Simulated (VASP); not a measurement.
Ag: single point with PBEsol

Crystal: Ag.

```
CELL_PARAMETERS angstrom
-1.65152 1.65152 1.65152
1.65152 -1.65152 1.65152
1.65152 1.65152 -1.65152
ATOMIC_POSITIONS crystal
Ag 0.00000 0.00000 0.00000
```

This isn't the form of Ag at room conditions, which is fcc.

| Quantity | Value |
| --- | --- |
| Program | VASP 6.6.1 |
| Task | single point |
| Functional | PBEsol |
| Potentials or basis | VASP PAW PBE potentials, release 64 (Ag) |
| Cutoff | 500 eV |
| k mesh | 16 × 16 × 16 |
| Occupations | fermi-dirac, width 0.08 eV |
| Spin | no spin polarisation |
| Dipole correction | no |
| Further INCAR settings | ALGO = Normal; EDIFF = 1e-06; NBANDS = 12 |

| Property | Result |
| --- | --- |
| Pressure | -6.7 GPa |
| Band gap on the k mesh | zero (an odd number of electrons rules out a gap without spin polarisation) |

Levels at points of the mesh, in eV from the Fermi level:
```csv
k point,band 1,band 2,band 3,band 4,band 5,band 6,band 7,band 8,band 9,band 10
"(0.00, 0.00, 0.00)",-7.44,-4.70,-4.70,-4.70,-3.47,-3.47,17.73,17.73,17.73,23.19
"(0.50, 0.00, 0.00)",-6.07,-5.42,-3.52,-3.36,-2.55,-0.01,3.81,13.09,13.93,19.29
"(0.50, 0.50, 0.50)",-6.01,-6.01,-2.77,-2.77,-2.77,6.68,6.68,6.68,12.02,13.03
```

Wall time 12 s on 1 thread of Intel Xeon 8481C (shared host), peak memory 0.16 GiB.

Caveat: the cell stands under tension; the PAW data sets were made with another functional, which shifts forces and pressure a little.
